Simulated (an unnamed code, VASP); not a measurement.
## One calculation of PtS2, two programs

File POSCAR:

```
PtS2
1.0
    3.5026231944      0.0000000000      0.0000000000
   -1.7513115972      3.0333606662      0.0000000000
    0.0000000000      0.0000000000     29.6849614792
Pt S
1 2
Direct
    0.0000000000      0.0000000000      0.3031838194
    0.3333333333      0.6666666667      0.3455925748
    0.6666666667      0.3333333333      0.2607750640
```

Contents of INCAR.step1:

```
SYSTEM = PtS2
PREC = Accurate ; ENCUT = 520
ISMEAR = 0 ; SIGMA = 0.01
LREAL = .FALSE. ; LASPH = .TRUE.
NELM = 150 ; MAGMOM = 0 0 0 0 0 0 0 0 0
LSORBIT = .TRUE. ; GGA_COMPAT = .FALSE.
LMAXMIX = 4 ; LDIPOL = .TRUE.
IDIPOL = 3 ; DIPOL = 0.5 0.5 0.303
NBANDS = 35 ; GGA = PE
ALGO = Normal ; EDIFF = 1E-4
LWAVE = .TRUE. ; LCHARG = .FALSE.
```

The input INCAR.step2:

```
SYSTEM = PtS2
PREC = Accurate ; ENCUT = 520
EDIFF = 1E-6 ; ISMEAR = 0
SIGMA = 0.01 ; LREAL = .FALSE.
LASPH = .TRUE. ; NELM = 150
ALGO = Normal ; ISIF = 2
LWAVE = .FALSE. ; LCHARG = .FALSE.
MAGMOM = 0 0 0 0 0 0 0 0 0 ; LORBIT = 11
LSORBIT = .TRUE. ; GGA_COMPAT = .FALSE.
LORBMOM = .TRUE. ; LMAXMIX = 4
LDIPOL = .TRUE. ; IDIPOL = 3
DIPOL = 0.5 0.5 0.303 ; METAGGA = R2SCAN
LMIXTAU = .TRUE. ; NBANDS = 35
ISTART = 1
```

KPOINTS

```
regular mesh
0
G
  12 12 1
  0 0 0
```

Input for the unnamed code:

```yaml
crystal:
  lattice:
    - [3.5026231944, 0.0, 0.0]
    - [-1.7513115972, 3.0333606662, 0.0]
    - [0.0, 0.0, 29.6849614792]
  atoms:
    - { symbol: Pt, position: [0.0, 0.0, 0.3031838194] }
    - { symbol: S, position: [0.3333333333, 0.6666666667, 0.3455925748] }
    - { symbol: S, position: [0.6666666667, 0.3333333333, 0.260775064] }
  periodic: [true, true, false]
kpoints:
  mp_grid: { grid: [12, 12, 1] }
  band_path:
    path:
      - [0.0, 0.0, 0.0]
      - [0.5, 0.0, 0.0]
      - [0.3333333333, 0.3333333333, 0.0]
      - [0.2, 0.0, 0.0]
      - [-0.145833, 0.145833, 0.0]
      - [0.0, 0.231771, 0.0]
    npoints: 1
hamiltonian:
  xc: r2scan
scf:
  occupations: { method: fixed }
  n_extra_bands: 8
magnetization:
  noncollinear: true
  spin_orbit: true
output:
  forces: true
  stress: true
  eigenvalues: true
```

Change from the starting cell: hydrostatic strain -1.0%.

Alike in both runs: task single point; functional r2SCAN; k mesh 12 × 12 × 1; non-collinear spin, spin-orbit coupling.

|  | VASP | unnamed code |
| --- | --- | --- |
| version | VASP 6.6.1 | unnamed code |
| potentials or method | VASP PAW PBE potentials, release 64 (Pt, S) | plane waves, PAW |
| plane-wave cutoff (eV) | 520 | 500 |
| occupations | gaussian, width 0.01 eV | fixed |
| valence electrons in the cell | 22 | 30 |

VASP gave:

```
rms of the force components (eV/Å) : 0.014
```

Problem. Which values does the unnamed code return?

Solution. rms of the force components (eV/Å): 0.006.

VASP's potentials were made for PBE, not for r2SCAN. Atom by atom the forces differ by 0.008 eV/Å (rms over components). VASP's potentials hold 22 valence electrons a cell and the unnamed code's 30, so a difference there can come from the potentials and not from the codes.

Cost of the runs:

- unnamed code: 7.8 s of wall time on 1 NVIDIA H100 GPU, with 2 threads of an AMD EPYC 7R13 (Zen 3).

Each run was timed once on a host shared with other jobs, which can slow it. A time includes anything else that the run computed. The unnamed code was a development build.
